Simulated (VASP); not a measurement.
# NbSb (P1) in VASP: relaxation of cell and atoms with PBE

Aim: the relaxation of cell and atoms of NbSb with PBE.

Everything below comes from runs of VASP 6.6.1. Logs are shortened: lines on timing, memory, paths and dates and some standing lists are left out, and cuts for length are marked.

### 1 The cell of the first run

The typed cell holds 8 atoms: a = 3.530 Å, b = 6.570 Å, c = 7.214 Å, α = 89.74°, β = 88.93°, γ = 90.98°.

### 2 Relaxation of cell and atoms, PBE

INCAR

```
  PREC = Accurate
  ENCUT = 600
  EDIFF = 1E-6
  ISMEAR = 0
  SIGMA = 0.2
  LREAL = False
  LASPH = True
  NELM = 60
  ALGO = Normal
  ISIF = 3
  LWAVE = False
  LCHARG = False
  GGA = PE
  IBRION = 2
  NSW = 80
  EDIFFG = -0.025
```

KPOINTS

```
regular mesh
0
Gamma
  6 4 4
```

POSCAR

```
NbSb
1.0
   -3.5300753263     -0.0333048935      0.0304957563
    0.0553049896     -0.0152271396     -6.5696800297
   -0.0666097870     -7.2140934874     -0.0167928117
Nb Sb
4 4
Direct
    0.5106127954      0.1350879349     -0.0119879948
    0.4812508896      0.1618266489      0.4998912719
    0.0405689013      0.8355235877      0.7715776754
   -0.0630120434      0.8631638499      0.2274627168
    0.4927757741      0.6371112947      0.0247035263
    0.4875901606      0.6981073860      0.5316333261
   -0.0142655069      0.3519077147      0.7154754048
    0.0644790292      0.3172715832      0.2412440734
```

Potentials or basis: VASP PAW PBE potentials, release 64 (Nb_sv, Sb).

Launch:

```console
cat potpaw_PBE.64/Nb_sv/POTCAR potpaw_PBE.64/Sb/POTCAR > POTCAR
mpirun -np 1 vasp_std > vasp.out
```

OUTCAR:

```text
PREC = Accurate
   ENCUT = 600
   EDIFF = 1E-6
   ISMEAR = 0
   LREAL = False
   LASPH = True
   NELM = 60
   ISIF = 3
   GGA = PE
   IBRION = 2
   NSW = 80
   EDIFFG = -0.025

 ion  position               nearest neighbor table
   1  0.511  0.135  0.988-   8 2.69   7 2.91   4 2.93   8 2.94   3 3.01   7 3.09   5 3.28   5 3.31

   2  0.481  0.162  0.500-   8 2.61   7 2.65   7 2.68   8 2.92   6 3.05
   3  0.041  0.836  0.772-   6 2.50   6 2.78   5 2.78   5 2.92   1 3.01   7 3.21
   4  0.937  0.863  0.227-   5 2.61   5 2.86   6 2.88   1 2.93   8 3.01   6 3.16
   5  0.493  0.637  0.025-   4 2.61   3 2.78   4 2.86   3 2.92   8 2.99   1 3.28   1 3.31   8 3.34
                             7 3.39   7 3.43   6 3.58   6 3.68
   6  0.488  0.698  0.532-   3 2.50   3 2.78   4 2.88   2 3.05   7 3.13   4 3.16   7 3.20   5 3.58
                             8 3.59   5 3.68
   7  0.986  0.352  0.715-   2 2.65   2 2.68   1 2.91   1 3.09   6 3.13   6 3.20   3 3.21   5 3.39
                             5 3.43   8 3.44
   8  0.064  0.317  0.241-   2 2.61   1 2.69   2 2.92   1 2.94   5 2.99   4 3.01   5 3.34   7 3.44
                             6 3.59

  LATTYP: Found a triclinic cell.
 ALAT       =     3.5303641479
 B/A-ratio  =     2.2917761458
 C/A-ratio  =     1.8609781261
 COS(alpha) =     0.0033595713
 COS(beta)  =     0.0170331463
 COS(gamma) =     0.4529685656

  Lattice vectors:

 A1 = (  -3.5300753263,  -0.0333048935,   0.0304957563)
 A2 = (  -3.5966851133,  -7.2473983809,   0.0137029446)
 A3 = (  -0.0553049896,   0.0152271396,   6.5696800297)

Analysis of symmetry for initial positions (statically):
=====================================================================
 Subroutine PRICEL returns:
 Original cell was already a primitive cell.

 Routine SETGRP: Setting up the symmetry group for a
 triclinic supercell.

 Subroutine GETGRP returns: Found  1 space group operations
 (whereof  1 operations were pure point group operations)
 out of a pool of  2 trial point group operations.

The static configuration has the point symmetry C_1 .

Analysis of symmetry for dynamics (positions and initial velocities):
=====================================================================
 Subroutine PRICEL returns:
 Original cell was already a primitive cell.

 Routine SETGRP: Setting up the symmetry group for a
 triclinic supercell.

 Subroutine GETGRP returns: Found  1 space group operations
 (whereof  1 operations were pure point group operations)
 out of a pool of  2 trial point group operations.

The dynamic configuration has the point symmetry C_1 .

 Subroutine INISYM returns: Found  1 space group operations
 (whereof  1 operations are pure point group operations),
 and found     1 'primitive' translations

----------------------------------------------------------------------------------------

                                     Primitive cell

  volume of cell :     167.2777

  direct lattice vectors                    reciprocal lattice vectors
    -3.530075326 -0.033304894  0.030495756    -0.283325465  0.002621591 -0.002391171
     0.055304990 -0.015227140 -6.569680030    -0.001318517  0.000366524 -0.152226364
    -0.066609787 -7.214093487 -0.016792812     0.001310796 -0.138630431  0.000332351

  length of vectors
     3.530364148  6.569930456  7.214420539     0.283347683  0.152232515  0.138637027

  position of ions in fractional coordinates (direct lattice)
     0.510612795  0.135087935  0.988012005
     0.481250890  0.161826649  0.499891272
     0.040568901  0.835523588  0.771577675
     0.936987957  0.863163850  0.227462717
     0.492775774  0.637111295  0.024703526
     0.487590161  0.698107386  0.531633326
     0.985734493  0.351907715  0.715475405
     0.064479029  0.317271583  0.241244073

  ion indices of the primitive-cell ions
   primitive index   ion index
                 1           1
                 2           2
                 3           3
                 4           4
                 5           5
                 6           6
                 7           7
                 8           8

----------------------------------------------------------------------------------------

 KPOINTS: regular mesh

Automatic generation of k-mesh.
 Grid dimensions read from file:
 generate k-points for:    6    4    4

 Generating k-lattice:

  Cartesian coordinates                     Fractional coordinates (reciprocal lattice)
    -0.047220911  0.000436932 -0.000398529     0.166666667  0.000000000 -0.000000000
    -0.000329629  0.000091631 -0.038056591     0.000000000  0.250000000  0.000000000
     0.000327699 -0.034657608  0.000083088    -0.000000000  0.000000000  0.250000000

  Length of vectors
     0.047224614  0.038058129  0.034659257

  Shift w.r.t. Gamma in fractional coordinates (k-lattice)
     0.000000000  0.000000000  0.000000000

 Subroutine IBZKPT returns following result:
 ===========================================

 Found     52 irreducible k-points:

 Following reciprocal coordinates:
            Coordinates               Weight
  0.000000  0.000000  0.000000      1.000000
  0.166667  0.000000  0.000000      2.000000
  0.333333  0.000000  0.000000      2.000000
  0.500000 -0.000000 -0.000000      1.000000
  0.000000  0.250000  0.000000      2.000000
  0.166667  0.250000  0.000000      2.000000
[... 16 lines left out ...]
  0.333333  0.250000  0.250000      2.000000
  0.500000  0.250000  0.250000      2.000000
 [... further k-points ...]
   k-points           NKPTS =     52   k-points in BZ     NKDIM =     52   number of bands    NBANDS=     43
   number of dos      NEDOS =    301   number of ions     NIONS =      8
   total plane-waves  NPLWV =  90720
   dimension x,y,z NGX =    28 NGY =   54 NGZ =   60
   dimension x,y,z NGXF=    56 NGYF=  108 NGZF=  120
   ions per type =               4   4
   NGX,Y,Z   is equivalent  to a cutoff of  13.19, 13.66, 13.83 a.u.
   NGXF,Y,Z  is equivalent  to a cutoff of  26.37, 27.33, 27.65 a.u.
 SYSTEM =  unknown system
   PREC   = accura    normal or accurate (medium, high low for compatibility)
   ISTART =      0    job   : 0-new  1-cont  2-samecut
   ICHARG =      2    charge: 1-file 2-atom 10-const
   ISPIN  =      1    spin polarized calculation?
   LNONCOLLINEAR =      F non collinear calculations
   LSORBIT =      F    spin-orbit coupling
   LASPH  =      T    aspherical Exc in radial PAW
   ENCUT  =  600.0 eV  44.10 Ry    6.64 a.u.   7.05 13.12 14.41*2*pi/ulx,y,z
   NELM   =     60;   NELMIN=  2; NELMDL= -5     # of ELM steps
   EDIFF  = 0.1E-05   stopping-criterion for ELM
   LREAL  =      F    real-space projection
   EDIFFG = -.3E-01   stopping-criterion for IOM
   NSW    =     80    number of steps for IOM
   IBRION =      2    ionic relax: 0-MD 1-quasi-New 2-CG
   NFREE  =      1    steps in history (QN), initial steepest desc. (CG)
   ISIF   =      3    stress and relaxation
   ISYM   =      2    0-nonsym 1-usesym 2-fastsym
   POTIM  = 0.5000    time-step for ionic-motion
   TEBEG  =    0.0;   TEEND  =   0.0 temperature during run
   PSTRESS=    0.0 pullay stress
   NELECT =      72.0000    total number of electrons
   NUPDOWN=      -1.0000    fix difference up-down
   EMIN   =  10.00;   EMAX   =-10.00  energy-range for DOS
   EFERMI =   0.00;   METHOD = LEGACY
   ISMEAR =     0;   SIGMA  =   0.20  broadening in eV -4-tet -1-fermi 0-gaus
   EFERMI_NEDOS =   21; number of points for ismear=-14 and -15
   IALGO  =     38    algorithm
   IMIX   =      4    mixing-type and parameters
     AMIX     =   0.40;   BMIX     =  1.00
     AMIX_MAG =   1.60;   BMIX_MAG =  1.00
  volume/ion in A,a.u.               =      20.91       141.11
  Fermi-wavevector in a.u.,A,eV,Ry     =   1.236060  2.335815 20.787594  1.527845
  Thomas-Fermi vector in A             =   2.370684
   LORBIT       =      0    0 simple, 1 ext, 2 COOP (PROOUT), +10 PAW based schemes
   GGA     = PE    functional components
   LHFCALC =     F    Hartree Fock is set to
   AEXX    =    0.0000 exact exchange contribution
   IVDW    =     0    specifies the selected vdW correction
   LEPSILON=     F    determine dielectric tensor
   LRPA    =     F    only Hartree local field effects (RPA)
 conjugate gradient relaxation of ions
 non-spin polarized calculation
 Gauss-broadening in eV      SIGMA  =   0.20
  energy-cutoff  :      600.00
  volume of cell :      167.28
 maximum number of plane-waves:      5610
   NGX = 15   NGY = 27   NGZ = 29

--------------------------------------- Ionic step        1  -------------------------------------------

 number of electron      72.0000001 magnetization

 Free energy of the ion-electron system (eV)
  ---------------------------------------------------
  ext. energy  EPLUGINS =         0.00000000
  ---------------------------------------------------
  free energy    TOTEN  =       -57.05790217 eV

  energy without entropy =      -56.97372646  energy(sigma->0) =      -57.01581431

------------------------ aborting loop because EDIFF is reached ----------------------------------------

  FORCE on cell =-STRESS in cart. coord.  units (eV):
  Direction    XX          YY          ZZ          XY          YZ          ZX
  --------------------------------------------------------------------------------------
  -------------------------------------------------------------------------------------
  Total        9.5616375      8.5073129     -1.8113149     -2.5365889      3.6127398     -0.4889732
  in kB       91.5808831     81.4826146    -17.3486826    -24.2953209     34.6026404     -4.6833603
  external PRESSURE =      51.9049384 kB  Pullay stress =       0.0000000 kB
[... 71 lines left out ...]
--------------------------------------- Ionic step        3  -------------------------------------------

 number of electron      72.0000001 magnetization

 E-fermi :   9.8587     XC(G=0): -11.2263

 val. band max:        9.8496040452   @ k =   0.3333  -0.0000   0.5000
 cond. band min:       9.8778267600   @ k =   0.5000  -0.0000  -0.0000
 fundamental gap:      0.0282227148
 Fermi energy:         9.8587067553

 k-point     1 :       0.0000    0.0000    0.0000
  band No.  band energies     occupation
      1     -45.3100      2.00000
      2     -45.2738      2.00000
      3     -45.2640      2.00000
      4     -45.2282      2.00000
      5     -21.4965      2.00000
      6     -21.4834      2.00000
[... 1130 lines left out ...]
  FREE ENERGIE OF THE ION-ELECTRON SYSTEM (eV)
  ---------------------------------------------------
  free  energy   TOTEN  =       -58.1106243704 eV

  energy  without entropy=      -58.0286552431  energy(sigma->0) =      -58.06963981

[... ionic steps 4 to 17 ...]

--------------------------------------- Ionic step       18  -------------------------------------------

 number of electron      71.9999995 magnetization

------------------------ aborting loop because EDIFF is reached ----------------------------------------
[... 79 lines left out ...]
--------------------------------------- Ionic step       20  -------------------------------------------

 number of electron      71.9999995 magnetization

 Free energy of the ion-electron system (eV)
  ---------------------------------------------------
  ext. energy  EPLUGINS =         0.00000000
  ---------------------------------------------------
  free energy    TOTEN  =       -59.14588782 eV

  energy without entropy =      -59.07940928  energy(sigma->0) =      -59.11264855

 E-fermi :  10.6917     XC(G=0): -11.5098

 val. band max:       10.6881237686   @ k =   0.1667   0.5000   0.0000
 cond. band min:      10.7094303932   @ k =   0.1667   0.2500   0.0000
 fundamental gap:      0.0213066246
 Fermi energy:        10.6917191883

 k-point     1 :       0.0000    0.0000    0.0000
  band No.  band energies     occupation
      1     -44.4007      2.00000
      2     -44.3476      2.00000
      3     -44.3467      2.00000
      4     -44.3066      2.00000
      5     -20.6525      2.00000
      6     -20.6511      2.00000
[... 1130 lines left out ...]
  FREE ENERGIE OF THE ION-ELECTRON SYSTEM (eV)
  ---------------------------------------------------
  free  energy   TOTEN  =       -59.1458878165 eV

  energy  without entropy=      -59.0794092810  energy(sigma->0) =      -59.11264855

 reached required accuracy - stopping structural energy minimisation
```

It took 65 min on 1 thread of AMD EPYC 9R45 (Zen 5), shared host; peak memory 0.52 GiB.

What came out:

| Item | Value |
| --- | --- |
| Free energy | -59.1459 eV |
| Relaxed volume | 20.93 Å³/atom |
| Relaxed cell | a = 3.584 Å, b = 6.499 Å, c = 7.189 Å, α = 90.00°, β = 89.99°, γ = 90.01° |
| Space group after relaxing (to 0.05 Å) | P4/nmm (No. 129) |
| Energy gained by relaxing | 261.0 meV/atom |
| Ionic steps | 20 |
| Pressure after relaxing | 0.0 GPa |
| Largest force after relaxing | 0.018 eV/Å |
| Band gap on the k mesh | zero (band 36 reaches 10.91 eV, above the bottom of band 37 at 10.61 eV) |

Forces on the atoms (eV/Å):
```
Nb   0.004  0.001  0.006
Nb   0.008 -0.005 -0.008
Nb   0.003  0.012  0.004
Nb   0.000  0.004 -0.006
Sb  -0.003  0.011 -0.012
Sb  -0.012 -0.003 -0.006
Sb   0.000 -0.014  0.012
Sb   0.001 -0.007  0.011
```

Step by step:
| step | energy change (eV) | largest force (eV/Å) | pressure (GPa) | volume (Å³) |
| --- | --- | --- | --- | --- |
| 1 | 0.0000 | 3.6631 | 5.19 | 167.28 |
| 2 | -0.7968 | 1.1030 | -9.07 | 183.84 |
| 3 | -1.0527 | 1.2621 | -5.51 | 177.51 |
| 4 | -1.5504 | 1.1524 | 2.67 | 164.59 |
| 5 | -1.5531 | 1.1221 | 2.04 | 165.37 |
| 6 | -1.8574 | 0.6547 | 1.24 | 165.61 |
| 7 | -1.8990 | 0.7612 | 1.19 | 165.68 |
| 8 | -1.9897 | 0.6168 | -1.86 | 169.50 |
| 9 | -1.9897 | 0.6168 | -1.87 | 169.50 |
| 10 | -2.0435 | 0.4073 | 0.98 | 165.96 |
| 11 | -2.0445 | 0.3827 | 0.62 | 166.36 |
| 12 | -2.0743 | 0.1962 | 0.29 | 166.86 |
| 13 | -2.0753 | 0.2085 | 0.23 | 166.98 |
| 14 | -2.0833 | 0.1251 | -0.45 | 167.88 |
| 15 | -2.0833 | 0.1225 | -0.49 | 167.95 |
| 16 | -2.0862 | 0.0728 | 0.41 | 166.85 |
| 17 | -2.0867 | 0.0690 | 0.16 | 167.14 |
| 18 | -2.0876 | 0.0308 | 0.02 | 167.38 |
| 19 | -2.0876 | 0.0345 | 0.02 | 167.35 |
| 20 | -2.0880 | 0.0182 | -0.03 | 167.47 |

Final structure:
```cif
data_structure
_symmetry_space_group_name_H-M 'P 1'
_symmetry_Int_Tables_number 1
_cell_length_a 3.5844
_cell_length_b 6.4988
_cell_length_c 7.1893
_cell_angle_alpha 90.005
_cell_angle_beta 89.991
_cell_angle_gamma 90.007
_cell_volume 167.47
loop_
_atom_site_label
_atom_site_type_symbol
_atom_site_fract_x
_atom_site_fract_y
_atom_site_fract_z
_atom_site_occupancy
Nb1 Nb 0.50023 0.13139 0.99978 1
Nb2 Nb 0.50039 0.13113 0.49973 1
Nb3 Nb 0.99989 0.86876 0.75042 1
Nb4 Nb 0.99980 0.86865 0.25021 1
Sb1 Sb 0.49977 0.66971 0.00033 1
Sb2 Sb 0.49943 0.67002 0.50020 1
Sb3 Sb 0.00022 0.33019 0.74956 1
Sb4 Sb 0.00026 0.33015 0.24977 1
```

Caveat: spin-orbit coupling is left out, which moves the levels of the heavy elements.
